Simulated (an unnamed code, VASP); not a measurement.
**B: VASP beside the unnamed code**

The input INCAR:

```
SYSTEM = B
  ALGO = Normal
  EDIFF = 1E-7
  ENCUT = 520
  GGA = PE
  ISIF = 2
  ISMEAR = 0
  LASPH = .True.
  LCHARG = .False.
  LREAL = .False.
  LWAVE = .False.
  NBANDS = 18
  NELM = 80
  PREC = Accurate
  SIGMA = 0.1
```

Contents of KPOINTS:

```
k-points
0
Gamma
  12 12 2
  0 0 0
```

POSCAR

```
B
1.0
    2.2235107900      0.0000000000      0.0000000000
   -1.1117554000      1.9256168300      0.0000000000
    0.0000000000      0.0000000000     10.7908627000
B
6
Direct
    0.6666666700      0.3333333300      0.9172385900
    0.0000000000      0.0000000000      0.2500000000
    0.6666666700      0.3333333300      0.5827614100
    0.3333333300      0.6666666700      0.4172385900
    0.0000000000      0.0000000000      0.7500000000
    0.3333333300      0.6666666700      0.0827614100
```

Input for the unnamed code:

```yaml
crystal:
  lattice:
    - [2.22351079, 0.0, 0.0]
    - [-1.1117554, 1.92561683, 0.0]
    - [0.0, 0.0, 10.7908627]
  atoms:
    - { symbol: B, position: [0.66666667, 0.33333333, 0.91723859] }
    - { symbol: B, position: [0.0, 0.0, 0.25] }
    - { symbol: B, position: [0.66666667, 0.33333333, 0.58276141] }
    - { symbol: B, position: [0.33333333, 0.66666667, 0.41723859] }
    - { symbol: B, position: [0.0, 0.0, 0.75] }
    - { symbol: B, position: [0.33333333, 0.66666667, 0.08276141] }
basis:
  ecutwfc: 420
kpoints:
  mp_grid: { grid: [12, 12, 2] }
hamiltonian:
  xc: pbe
scf:
  occupations: { method: gaussian, width: 0.1 }
  lower_state_search: "off"
output:
  forces: true
  stress: true
  eigenvalues: true
```

Alike in both runs: task single point; functional PBE; k mesh 12 × 12 × 2; occupations gaussian, width 0.1 eV; no spin polarisation.

|  | VASP | unnamed code |
| --- | --- | --- |
| version | VASP 6.6.1 | unnamed code |
| potentials or method | VASP PAW PBE potentials, release 64 (B) | scalar-relativistic, plane waves, PAW |
| plane-wave cutoff (eV) | 520 | 420 |
| valence electrons in the cell | 18 | 18 |

```tsv
	VASP	unnamed code	unnamed code less VASP
gap on the k mesh at the Fermi level (eV)	none	none	-
rms of the force components (eV/Å)	0.292	0.292	-0.0003
```

Atom by atom the forces differ by 0.000 eV/Å (rms over components). A gap of «none» marks a metal or a gap that the smearing closes.

Run times:

|  | VASP | unnamed code |
| --- | --- | --- |
| wall time | not given | 1.4 s |
| run on | 1 core | 1 thread |
| processor | Intel Xeon 8259CL | Arm Neoverse V2 |
| launch command | `mpirun -np 1 vasp_std > vasp.out` | `dft run input.yaml --threads 1 --pin off --max-ram 2560MiB --backend cpu --events-out ev --progress --plain --runs-dir out` |

Each time is that of a single run on a host shared with other jobs, which can slow it. A time includes anything else that the run computed. The unnamed code was a development build. These times show the scale of the cost.
